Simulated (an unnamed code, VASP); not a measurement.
ZnF2 in VASP and in the unnamed code

POSCAR

```
ZnF2
1.0
    4.7495314588      0.0000000000      0.0000000000
    0.0000000000      4.7495314588      0.0000000000
    0.0000000000      0.0000000000      3.0983224900
Zn F
2 4
Direct
    0.5000000000      0.5000000000      0.5000000000
    0.0000000000      0.0000000000      0.0000000000
    0.6967735411      0.6967735411      0.0000000000
    0.8032264589      0.1967735411      0.5000000000
    0.3032264589      0.3032264589      0.0000000000
    0.1967735411      0.8032264589      0.5000000000
```

The input INCAR.step1:

```
PREC = Accurate
ENCUT = 660
ISMEAR = 0
SIGMA = 0.02
LREAL = F
LASPH = T
NELM = 120
NBANDS = 35
GGA = PE
ALGO = Normal
EDIFF = 1E-5
LWAVE = T
LCHARG = F
GGA_COMPAT = F
```

Contents of INCAR.step2:

```
PREC = Accurate
ENCUT = 660
EDIFF = 1E-6
ISMEAR = 0
SIGMA = 0.02
LREAL = F
LASPH = T
NELM = 120
ALGO = Normal
ISIF = 2
LWAVE = F
LCHARG = F
METAGGA = R2SCAN
LMIXTAU = T
NBANDS = 35
ISTART = 1
GGA_COMPAT = F
```

The input KPOINTS:

```
regular mesh
0
Gamma
  6 6 8
```

Input for the unnamed code:

```yaml
crystal:
  lattice:
    - [4.7495314588, 0.0, 0.0]
    - [0.0, 4.7495314588, 0.0]
    - [0.0, 0.0, 3.09832249]
  atoms:
    - { symbol: Zn, position: [0.5, 0.5, 0.5] }
    - { symbol: Zn, position: [0.0, 0.0, 0.0] }
    - { symbol: F, position: [0.6967735411, 0.6967735411, 0.0] }
    - { symbol: F, position: [0.8032264589, 0.1967735411, 0.5] }
    - { symbol: F, position: [0.3032264589, 0.3032264589, 0.0] }
    - { symbol: F, position: [0.1967735411, 0.8032264589, 0.5] }
basis:
  ecutwfc: 500
kpoints:
  mp_grid: { grid: [6, 6, 8] }
  band_path: { path: [VBM, CBM], npoints: 2 }
hamiltonian:
  xc: r2scan
scf:
  occupations: { method: gaussian, width: 0.02 }
output:
  forces: true
  stress: true
  eigenvalues: true
checkpoint:
  read: start.run
  write: ck
  compress: false
  write_wavefunctions: false
  write_every: 100000
```

Alike in both runs: task single point; functional r2SCAN; k mesh 6 × 6 × 8; occupations gaussian, width 0.02 eV; no spin polarisation.

|  | VASP | unnamed code |
| --- | --- | --- |
| version | VASP 6.6.1 | unnamed code |
| potentials or method | VASP PAW PBE potentials, release 64 (Zn, F) | scalar-relativistic, plane waves, PAW |
| plane-wave cutoff (eV) | 660 | 500 |
| valence electrons in the cell | 52 | 52 |

```csv
,VASP,unnamed code,unnamed code less VASP
gap on the k mesh at the Fermi level (eV),4.24,4.30,+0.059
least direct gap on the mesh (eV),4.24,4.30,+0.059
pressure (GPa),-0.6,-0.9,-0.36
"traceless stress, the component that is largest in VASP (GPa)",1.15,0.94,-0.212
rms of the force components (eV/Å),0.010,0.001,-0.0093
```

VASP's potentials were made for PBE, not for r2SCAN. Atom by atom the forces differ by 0.011 eV/Å (rms over components).

Run times:

|  | VASP | unnamed code |
| --- | --- | --- |
| wall time | not given | 52 s |
| run on | 1 core | 1 thread |
| processor | virtual AMD Turin | Arm Neoverse N1 |
| launch command | `mpirun -np 1 vasp_std > vasp.out` | `dft run input.yaml --threads 1 --pin off --max-ram 2560MiB --backend cpu --events-out ev --progress --plain --runs-dir out` |

Each run was timed once on a shared host, so it is rough. A run may also have computed things that aren't shown. The unnamed code was a development build.
